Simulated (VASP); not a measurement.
# Mg32O31 (a cell with a defect) in VASP: relaxation of the atoms with PBEsol

Aim: the relaxation of the atoms of Mg32O31 (a cell with a defect) with PBEsol.

All numbers are computed with VASP 6.6.1; they aren't measurements. Logs are shortened: lines on timing, memory, paths and dates and some standing lists are left out, and cuts for length are marked.

### Step 1. The cell of the first run

The cell holds a defect, 63 atoms: a = 8.881 Å, b = 8.881 Å, c = 8.881 Å, α = 90.00°, β = 90.00°, γ = 90.00°.

### Step 2. Relaxation of the atoms, PBEsol

INCAR

```
SYSTEM = Mg32O31
  ALGO = Normal
  EDIFF = 1E-6
  EDIFFG = -0.03
  ENCUT = 520
  GGA = PS
  IBRION = 2
  ISIF = 2
  ISMEAR = 0
  LASPH = .True.
  LCHARG = .False.
  LREAL = Auto
  LWAVE = .False.
  NELM = 80
  NSW = 80
  PREC = Accurate
  SIGMA = 0.05
```

KPOINTS

```
k-points
0
Gamma
  1 1 1
  0 0 0
```

POSCAR

```
Mg32O31
1.0
    8.8806000000      0.0000000000      0.0000000000
    0.0000000000      8.8806000000      0.0000000000
    0.0000000000      0.0000000000      8.8806000000
Mg O
32 31
Direct
    0.5000000000      0.0000000000      0.0000000000
    0.7500000000      0.2500000000      0.0000000000
    0.7500000000      0.0000000000      0.2500000000
    0.0000000000      0.0000000000      0.0000000000
    0.2500000000      0.2500000000      0.0000000000
    0.5000000000      0.5000000000      0.0000000000
    0.7500000000      0.7500000000      0.0000000000
    0.2500000000      0.0000000000      0.2500000000
    0.5000000000      0.2500000000      0.2500000000
    0.7500000000      0.5000000000      0.2500000000
    0.5000000000      0.0000000000      0.5000000000
    0.7500000000      0.2500000000      0.5000000000
    0.7500000000      0.0000000000      0.7500000000
    0.0000000000      0.5000000000      0.0000000000
    0.2500000000      0.7500000000      0.0000000000
    0.0000000000      0.2500000000      0.2500000000
    0.2500000000      0.5000000000      0.2500000000
    0.5000000000      0.7500000000      0.2500000000
    0.0000000000      0.0000000000      0.5000000000
    0.2500000000      0.2500000000      0.5000000000
    0.5000000000      0.5000000000      0.5000000000
    0.7500000000      0.7500000000      0.5000000000
    0.2500000000      0.0000000000      0.7500000000
    0.5000000000      0.2500000000      0.7500000000
    0.7500000000      0.5000000000      0.7500000000
    0.0000000000      0.7500000000      0.2500000000
    0.0000000000      0.5000000000      0.5000000000
    0.2500000000      0.7500000000      0.5000000000
    0.0000000000      0.2500000000      0.7500000000
    0.2500000000      0.5000000000      0.7500000000
    0.5000000000      0.7500000000      0.7500000000
    0.0000000000      0.7500000000      0.7500000000
    0.7500000000      0.0000000000      0.5000000000
    0.0000000000      0.5000000000      0.2500000000
    0.0000000000      0.2500000000      0.5000000000
    0.2500000000      0.2500000000      0.2500000000
    0.5000000000      0.5000000000      0.2500000000
    0.7500000000      0.7500000000      0.2500000000
    0.0000000000      0.0000000000      0.2500000000
    0.5000000000      0.2500000000      0.5000000000
    0.7500000000      0.5000000000      0.5000000000
    0.0000000000      0.7500000000      0.5000000000
    0.7500000000      0.2500000000      0.7500000000
    0.0000000000      0.5000000000      0.7500000000
    0.0000000000      0.2500000000      0.0000000000
    0.2500000000      0.7500000000      0.2500000000
    0.5000000000      0.0000000000      0.2500000000
    0.2500000000      0.5000000000      0.5000000000
    0.5000000000      0.7500000000      0.5000000000
    0.2500000000      0.2500000000      0.7500000000
    0.5000000000      0.5000000000      0.7500000000
    0.7500000000      0.7500000000      0.7500000000
    0.0000000000      0.0000000000      0.7500000000
    0.5000000000      0.2500000000      0.0000000000
    0.7500000000      0.5000000000      0.0000000000
    0.0000000000      0.7500000000      0.0000000000
    0.2500000000      0.0000000000      0.5000000000
    0.2500000000      0.7500000000      0.7500000000
    0.5000000000      0.0000000000      0.7500000000
    0.2500000000      0.5000000000      0.0000000000
    0.5000000000      0.7500000000      0.0000000000
    0.7500000000      0.0000000000      0.0000000000
    0.2500000000      0.0000000000      0.0000000000
```

Potentials or basis: VASP PAW PBE potentials, release 64 (Mg, O).

The run is started by

```sh
> cat potpaw_PBE.64/Mg/POTCAR potpaw_PBE.64/O/POTCAR > POTCAR
> mpirun -np 1 vasp_gam > vasp.out
```

OUTCAR:

```text
SYSTEM = Mg32O31
   EDIFF = 1E-6
   EDIFFG = -0.03
   ENCUT = 520
   GGA = PS
   IBRION = 2
   ISIF = 2
   ISMEAR = 0
   LASPH = .True.
   LREAL = Auto
   NELM = 80
   NSW = 80
   PREC = Accurate

 ion  position               nearest neighbor table
   1  0.500  0.000  0.000-  47 2.22  54 2.22  59 2.22  61 2.22  62 2.22  63 2.22  13 3.14  15 3.14
                            18 3.14  23 3.14  24 3.14  31 3.14   2 3.14   3 3.14   5 3.14   7 3.14
   2  0.750  0.250  0.000-  43 2.22  45 2.22  54 2.22  55 2.22  62 2.22  10 3.14  13 3.14  14 3.14
                            16 3.14  24 3.14  25 3.14  29 3.14   1 3.14   3 3.14   4 3.14   6 3.14
   3  0.750  0.000  0.250-  33 2.22  38 2.22  39 2.22  47 2.22  62 2.22  11 3.14  12 3.14  16 3.14
                            18 3.14  19 3.14  22 3.14  26 3.14   1 3.14   2 3.14   4 3.14   7 3.14
   4  0.000  0.000  0.000-  39 2.22  45 2.22  53 2.22  56 2.22  62 2.22  63 2.22  15 3.14  16 3.14
                            23 3.14  26 3.14  29 3.14  32 3.14   2 3.14   3 3.14   5 3.14   7 3.14
   5  0.250  0.250  0.000-  36 2.22  45 2.22  50 2.22  54 2.22  60 2.22  63 2.22  16 3.14  17 3.14
                            23 3.14  24 3.14  29 3.14  30 3.14   1 3.14   4 3.14   6 3.14   8 3.14
   6  0.500  0.500  0.000-  37 2.22  51 2.22  54 2.22  55 2.22  60 2.22  61 2.22  17 3.14  18 3.14
                            24 3.14  25 3.14  30 3.14  31 3.14   2 3.14   5 3.14   7 3.14   9 3.14
   7  0.750  0.750  0.000-  38 2.22  52 2.22  55 2.22  56 2.22  61 2.22  62 2.22  14 3.14  18 3.14
                            25 3.14  26 3.14  31 3.14  32 3.14   1 3.14   3 3.14   4 3.14   6 3.14
   8  0.250  0.000  0.250-  36 2.22  39 2.22  46 2.22  47 2.22  57 2.22  63 2.22  16 3.14  18 3.14
                            19 3.14  20 3.14  26 3.14  28 3.14   1 3.14   4 3.14   5 3.14   9 3.14
   9  0.500  0.250  0.250-  36 2.22  37 2.22  40 2.22  47 2.22  54 2.22   8 3.14  10 3.14  11 3.14
[... 76 lines left out ...]
  62  0.750  0.000  0.000-   1 2.22   2 2.22   3 2.22   4 2.22   7 2.22  13 2.22
  63  0.250  0.000  0.000-   1 2.22   4 2.22   5 2.22   8 2.22  15 2.22  23 2.22

  LATTYP: Found a simple cubic cell.
 ALAT       =     8.8806000000

  Lattice vectors:

 A1 = (   8.8806000000,   0.0000000000,   0.0000000000)
 A2 = (   0.0000000000,   8.8806000000,   0.0000000000)
 A3 = (   0.0000000000,   0.0000000000,   8.8806000000)

Analysis of symmetry for initial positions (statically):
=====================================================================
 Subroutine PRICEL returns:
 Original cell was already a primitive cell.

 Routine SETGRP: Setting up the symmetry group for a
 simple cubic supercell.

 Subroutine GETGRP returns: Found 48 space group operations
 (whereof  6 operations were pure point group operations)
 out of a pool of 48 trial point group operations.

The static configuration has the point symmetry C_3v.
 The point group associated with its full space group is O_h .

Analysis of symmetry for dynamics (positions and initial velocities):
=====================================================================
 Subroutine PRICEL returns:
 Original cell was already a primitive cell.

 Routine SETGRP: Setting up the symmetry group for a
 simple cubic supercell.

 Subroutine GETGRP returns: Found 48 space group operations
 (whereof  6 operations were pure point group operations)
 out of a pool of 48 trial point group operations.

The dynamic configuration has the point symmetry C_3v.
 The point group associated with its full space group is O_h .

 Subroutine INISYM returns: Found 48 space group operations
 (whereof  6 operations are pure point group operations),
 and found     1 'primitive' translations

----------------------------------------------------------------------------------------

                                     Primitive cell

  volume of cell :     700.3690

  direct lattice vectors                    reciprocal lattice vectors
     8.880600000  0.000000000  0.000000000     0.112605004  0.000000000  0.000000000
     0.000000000  8.880600000  0.000000000     0.000000000  0.112605004  0.000000000
     0.000000000  0.000000000  8.880600000     0.000000000  0.000000000  0.112605004

  length of vectors
     8.880600000  8.880600000  8.880600000     0.112605004  0.112605004  0.112605004

[... 145 lines left out ...]

  Length of vectors
     0.112605004  0.112605004  0.112605004

  Shift w.r.t. Gamma in fractional coordinates (k-lattice)
     0.000000000  0.000000000  0.000000000

 Subroutine IBZKPT returns following result:
 ===========================================

 Found      1 irreducible k-points:

 Following reciprocal coordinates:
            Coordinates               Weight
  0.000000  0.000000  0.000000      1.000000
   k-points           NKPTS =      1   k-points in BZ     NKDIM =      1   number of bands    NBANDS=    157
   number of dos      NEDOS =    301   number of ions     NIONS =     63
   total plane-waves  NPLWV = 343000
   dimension x,y,z NGX =    70 NGY =   70 NGZ =   70
   dimension x,y,z NGXF=   140 NGYF=  140 NGZF=  140
   ions per type =              32  31
   NGX,Y,Z   is equivalent  to a cutoff of  13.10, 13.10, 13.10 a.u.
   NGXF,Y,Z  is equivalent  to a cutoff of  26.21, 26.21, 26.21 a.u.
 SYSTEM =  Mg32O31
   PREC   = accura    normal or accurate (medium, high low for compatibility)
   ISTART =      0    job   : 0-new  1-cont  2-samecut
   ICHARG =      2    charge: 1-file 2-atom 10-const
   ISPIN  =      1    spin polarized calculation?
   LNONCOLLINEAR =      F non collinear calculations
   LSORBIT =      F    spin-orbit coupling
   LASPH  =      T    aspherical Exc in radial PAW
   ENCUT  =  520.0 eV  38.22 Ry    6.18 a.u.  16.51 16.51 16.51*2*pi/ulx,y,z
   NELM   =     80;   NELMIN=  2; NELMDL= -5     # of ELM steps
   EDIFF  = 0.1E-05   stopping-criterion for ELM
   LREAL  =      T    real-space projection
   EDIFFG = -.3E-01   stopping-criterion for IOM
   NSW    =     80    number of steps for IOM
   IBRION =      2    ionic relax: 0-MD 1-quasi-New 2-CG
   NFREE  =      1    steps in history (QN), initial steepest desc. (CG)
   ISIF   =      2    stress and relaxation
   ISYM   =      2    0-nonsym 1-usesym 2-fastsym
   POTIM  = 0.5000    time-step for ionic-motion
   TEBEG  =    0.0;   TEEND  =   0.0 temperature during run
   PSTRESS=    0.0 pullay stress
   NELECT =     250.0000    total number of electrons
   NUPDOWN=      -1.0000    fix difference up-down
   EMIN   =  10.00;   EMAX   =-10.00  energy-range for DOS
   EFERMI =   0.00;   METHOD = LEGACY
   ISMEAR =     0;   SIGMA  =   0.05  broadening in eV -4-tet -1-fermi 0-gaus
   EFERMI_NEDOS =   21; number of points for ismear=-14 and -15
   IALGO  =     38    algorithm
   IMIX   =      4    mixing-type and parameters
     AMIX     =   0.40;   BMIX     =  1.00
     AMIX_MAG =   1.60;   BMIX_MAG =  1.00
  volume/ion in A,a.u.               =      11.12        75.02
  Fermi-wavevector in a.u.,A,eV,Ry     =   1.161304  2.194546 18.349179  1.348627
  Thomas-Fermi vector in A             =   2.297877
   LORBIT       =      0    0 simple, 1 ext, 2 COOP (PROOUT), +10 PAW based schemes
   GGA     = PS    functional components
   LHFCALC =     F    Hartree Fock is set to
   AEXX    =    0.0000 exact exchange contribution
   IVDW    =     0    specifies the selected vdW correction
   LEPSILON=     F    determine dielectric tensor
   LRPA    =     F    only Hartree local field effects (RPA)
 conjugate gradient relaxation of ions
 non-spin polarized calculation
 Gauss-broadening in eV      SIGMA  =   0.05
  energy-cutoff  :      520.00
  volume of cell :      700.37
 maximum number of plane-waves:      9427
 NGX is ok and might be reduce to    70

--------------------------------------- Ionic step        1  -------------------------------------------

 number of electron     250.0000196 magnetization

 Free energy of the ion-electron system (eV)
  ---------------------------------------------------
  ext. energy  EPLUGINS =         0.00000000
  ---------------------------------------------------
  free energy    TOTEN  =      -382.04818951 eV

  energy without entropy =     -382.04818951  energy(sigma->0) =     -382.04818951

------------------------ aborting loop because EDIFF is reached ----------------------------------------

  FORCE on cell =-STRESS in cart. coord.  units (eV):
  Direction    XX          YY          ZZ          XY          YZ          ZX
  --------------------------------------------------------------------------------------
  -------------------------------------------------------------------------------------
  Total      -75.9282506    -75.9282506    -75.9282506     -0.0000000     -0.0000000     -0.0000000
  in kB     -173.6948928   -173.6948928   -173.6948928     -0.0000000     -0.0000000     -0.0000000
  external PRESSURE =    -173.6948928 kB  Pullay stress =       0.0000000 kB
[... 472 lines left out ...]
--------------------------------------- Ionic step        6  -------------------------------------------

 number of electron     250.0000191 magnetization

 Free energy of the ion-electron system (eV)
  ---------------------------------------------------
  ext. energy  EPLUGINS =         0.00000000
  ---------------------------------------------------
  free energy    TOTEN  =      -382.31515588 eV

  energy without entropy =     -382.31515588  energy(sigma->0) =     -382.31515588

 E-fermi :   4.2180     XC(G=0): -10.5072

 val. band max:        3.9764718705   @ k =   0.0000   0.0000   0.0000
 cond. band min:       5.9127759986   @ k =   0.0000   0.0000   0.0000
 fundamental gap:      1.9363041281
 Fermi energy:         4.2179899559

 k-point     1 :       0.0000    0.0000    0.0000
  band No.  band energies     occupation
      1     -14.5475      2.00000
      2     -14.0685      2.00000
      3     -14.0685      2.00000
      4     -13.9694      2.00000
      5     -13.9694      2.00000
      6     -13.9694      2.00000
[... 129 lines left out ...]
    136       9.0715      0.00000
    137       9.0715      0.00000
 [bands above 137 left out]

------------------------ aborting loop because EDIFF is reached ----------------------------------------

  FORCE on cell =-STRESS in cart. coord.  units (eV):
  Direction    XX          YY          ZZ          XY          YZ          ZX
  --------------------------------------------------------------------------------------
  -------------------------------------------------------------------------------------
  Total      -73.0046125    -73.0046125    -73.0046125     -0.0000000      0.0000000     -0.0000000
  in kB     -167.0067234   -167.0067234   -167.0067234     -0.0000000      0.0000000     -0.0000000
  external PRESSURE =    -167.0067234 kB  Pullay stress =       0.0000000 kB
[... 78 lines left out ...]
  FREE ENERGIE OF THE ION-ELECTRON SYSTEM (eV)
  ---------------------------------------------------
  free  energy   TOTEN  =      -382.3151558836 eV

  energy  without entropy=     -382.3151558836  energy(sigma->0) =     -382.31515588

 reached required accuracy - stopping structural energy minimisation
```

Run time: 23 min. Hardware: 1 thread of Intel Xeon 8481C, shared host; peak memory 0.77 GiB.

Results:

- Free energy: -382.3152 eV
- Energy gained by relaxing: 4.2 meV/atom
- Ionic steps: 6
- Pressure after relaxing: -16.7 GPa
- Largest force after relaxing: 0.025 eV/Å
- Band gap on the k mesh: 1.94 eV

Forces on the atoms (eV/Å):
```
Mg  -0.011 -0.011 -0.011
Mg   0.000  0.000  0.007
Mg   0.000  0.007  0.000
Mg   0.011 -0.011 -0.011
Mg   0.000  0.000 -0.006
Mg  -0.011  0.011 -0.011
Mg   0.000  0.000 -0.006
Mg   0.000 -0.006  0.000
Mg   0.007  0.000  0.000
Mg   0.000 -0.007  0.000
Mg  -0.011 -0.011  0.011
Mg   0.000  0.000 -0.007
Mg   0.000 -0.006  0.000
Mg   0.011  0.011 -0.011
Mg   0.000  0.000 -0.025
Mg  -0.007  0.000  0.000
Mg   0.000  0.006  0.000
Mg  -0.006  0.000  0.000
Mg   0.011 -0.011  0.011
Mg   0.000  0.000  0.006
Mg  -0.011  0.011  0.011
Mg   0.000  0.000  0.006
Mg   0.000 -0.025  0.000
Mg  -0.006  0.000  0.000
Mg   0.000  0.006  0.000
Mg   0.006  0.000  0.000
Mg   0.011  0.011  0.011
Mg   0.000  0.000  0.025
Mg   0.006  0.000  0.000
Mg   0.000  0.025  0.000
Mg  -0.025  0.000  0.000
Mg   0.025  0.000  0.000
O    0.000 -0.008  0.008
O    0.008  0.008  0.000
O    0.008  0.000  0.008
O    0.000  0.000  0.000
O   -0.008  0.008  0.000
O    0.000  0.000  0.000
O    0.008 -0.008  0.000
O   -0.008  0.000  0.008
O    0.000  0.008  0.008
O    0.014  0.000  0.014
O    0.000  0.000  0.000
O    0.014  0.014  0.000
O    0.008  0.000 -0.008
O    0.000  0.000  0.000
O   -0.008 -0.008  0.000
O    0.000  0.014  0.014
O   -0.014  0.000  0.014
O    0.000  0.000  0.000
O   -0.014  0.014  0.000
O    0.000  0.000  0.000
O    0.014 -0.014  0.000
O   -0.008  0.000 -0.008
O    0.000  0.008 -0.008
O    0.014  0.000 -0.014
O    0.000 -0.014  0.014
O    0.000  0.000  0.000
O   -0.014 -0.014  0.000
O    0.000  0.014 -0.014
O   -0.014  0.000 -0.014
O    0.000 -0.008 -0.008
O    0.000 -0.014 -0.014
```

Step by step:
| step | energy change (eV) | largest force (eV/Å) | pressure (GPa) |
| --- | --- | --- | --- |
| 1 | 0.0000 | 0.8296 | -17.37 |
| 2 | -0.1638 | 0.4447 | -17.13 |
| 3 | -0.2235 | 0.1771 | -16.81 |
| 4 | -0.2507 | 0.0919 | -16.77 |
| 5 | -0.2596 | 0.1227 | -16.71 |
| 6 | -0.2670 | 0.0249 | -16.70 |

Final structure:
```
CELL_PARAMETERS angstrom
8.88060 0.00000 0.00000
0.00000 8.88060 0.00000
0.00000 0.00000 8.88060
ATOMIC_POSITIONS crystal
Mg 0.50036 0.00036 0.00036
Mg 0.75000 0.25000 0.98779
Mg 0.75000 0.98779 0.25000
Mg 0.99964 0.00036 0.00036
Mg 0.25000 0.25000 0.99722
Mg 0.50036 0.49964 0.00036
Mg 0.75000 0.75000 0.99722
Mg 0.25000 0.99722 0.25000
Mg 0.48779 0.25000 0.25000
Mg 0.75000 0.51221 0.25000
Mg 0.50036 0.00036 0.49964
Mg 0.75000 0.25000 0.51221
Mg 0.75000 0.99722 0.75000
Mg 0.99964 0.49964 0.00036
Mg 0.25000 0.75000 0.99952
Mg 0.01221 0.25000 0.25000
Mg 0.25000 0.50278 0.25000
Mg 0.49722 0.75000 0.25000
Mg 0.99964 0.00036 0.49964
Mg 0.25000 0.25000 0.50278
Mg 0.50036 0.49964 0.49964
Mg 0.75000 0.75000 0.50278
Mg 0.25000 0.99952 0.75000
Mg 0.49722 0.25000 0.75000
Mg 0.75000 0.50278 0.75000
Mg 0.00278 0.75000 0.25000
Mg 0.99964 0.49964 0.49964
Mg 0.25000 0.75000 0.50048
Mg 0.00278 0.25000 0.75000
Mg 0.25000 0.50048 0.75000
Mg 0.49952 0.75000 0.75000
Mg 0.00048 0.75000 0.75000
O 0.75000 0.99987 0.50013
O 0.00013 0.50013 0.25000
O 0.00013 0.25000 0.50013
O 0.25000 0.25000 0.25000
O 0.49987 0.50013 0.25000
O 0.75000 0.75000 0.25000
O 0.00013 0.99987 0.25000
O 0.49987 0.25000 0.50013
O 0.75000 0.50013 0.50013
O 0.99954 0.75000 0.49954
O 0.75000 0.25000 0.75000
O 0.99954 0.49954 0.75000
O 0.00013 0.25000 0.99987
O 0.25000 0.75000 0.25000
O 0.49987 0.99987 0.25000
O 0.25000 0.49954 0.49954
O 0.50046 0.75000 0.49954
O 0.25000 0.25000 0.75000
O 0.50046 0.49954 0.75000
O 0.75000 0.75000 0.75000
O 0.99954 0.00046 0.75000
O 0.49987 0.25000 0.99987
O 0.75000 0.50013 0.99987
O 0.99954 0.75000 0.00046
O 0.25000 0.00046 0.49954
O 0.25000 0.75000 0.75000
O 0.50046 0.00046 0.75000
O 0.25000 0.49954 0.00046
O 0.50046 0.75000 0.00046
O 0.75000 0.99987 0.99987
O 0.25000 0.00046 0.00046
```

Caveat: the k points lie up to 0.71 Å⁻¹ apart; the PAW data sets were made with another functional, which shifts forces and pressure a little.
